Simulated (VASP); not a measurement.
The system is PrW2I2.

```xyz
5
Lattice="-3.0420 3.0420 4.6396 3.0420 -3.0420 4.6396 3.0420 3.0420 -4.6396" Properties=species:S:1:pos:R:3 pbc="T T T"
Pr    0.0000    0.0000    0.0000
W     0.0000    3.0420    0.0000
W     3.0420    0.0000    0.0000
I     0.0000    3.0420    2.3198
I     3.0420    0.0000    2.3198
```

The cell was generated, and may not be a known phase.

* Program: VASP 6.6.1
* Task: relaxation of cell and atoms
* Functional: PBE
* Potentials or basis: VASP PAW PBE potentials, release 64 (Pr_3, W_sv, I), 4f in core
* Cutoff: 500 eV
* k mesh: 4 × 4 × 4
* Occupations: gaussian, width 0.2 eV
* Spin: no spin polarisation

At the start: pressure 12.9 GPa; volume 34.35 Å³/atom.

**Question.** How do energy, volume and symmetry change on relaxing?

**Answer.** Over 13 steps the energy falls by 610.1 meV/atom and the volume is 32.00 Å³/atom (-6.8 %); space group I4/mmm (No. 139, to 0.1 Å) before and after.

The path:
| step | energy change (eV) | largest force (eV/Å) | pressure (GPa) | volume (Å³) |
| --- | --- | --- | --- | --- |
| 1 | 0.0000 | 0.0000 | 12.92 | 171.73 |
| 2 | 0.9928 | 0.0000 | -7.21 | 234.71 |
| 3 | -0.4444 | 0.0000 | -7.58 | 219.59 |
| 4 | -1.4452 | 0.0000 | -7.29 | 208.40 |
| 5 | -2.4638 | 0.0000 | -3.90 | 190.53 |
| 6 | -2.4644 | 0.0000 | -2.91 | 188.36 |
| 7 | -2.4698 | 0.0000 | -3.40 | 189.37 |
| 8 | -2.9009 | 0.0000 | -2.11 | 172.70 |
| 9 | -3.0481 | 0.0000 | -0.05 | 160.64 |
| 10 | -3.0495 | 0.0000 | 0.33 | 159.09 |
| 11 | -3.0495 | 0.0000 | 0.18 | 159.67 |
| 12 | -3.0494 | 0.0000 | -0.28 | 160.39 |
| 13 | -3.0505 | 0.0000 | -0.05 | 160.01 |

Final structure:
```cif
data_structure
_symmetry_space_group_name_H-M 'P 1'
_symmetry_Int_Tables_number 1
_cell_length_a 6.5502
_cell_length_b 6.5502
_cell_length_c 6.5502
_cell_angle_alpha 130.220
_cell_angle_beta 130.220
_cell_angle_gamma 73.055
_cell_volume 160.01
loop_
_atom_site_label
_atom_site_type_symbol
_atom_site_fract_x
_atom_site_fract_y
_atom_site_fract_z
_atom_site_occupancy
Pr1 Pr 0.00000 0.00000 0.00000 1
W1 W 0.50000 0.00000 0.50000 1
W2 W 0.00000 0.50000 0.50000 1
I1 I 0.75000 0.25000 0.50000 1
I2 I 0.25000 0.75000 0.50000 1
```

Caveat: the run has no spin polarisation.

Cost: the PBE cell relaxation behind this (5 atoms in its input) took 8.2 min of wall time on one MPI rank of Intel Xeon 6975P-C (Granite Rapids). Launch command: `mpirun -np 1 vasp_std > vasp.out`. The host was shared, so the time is rough.
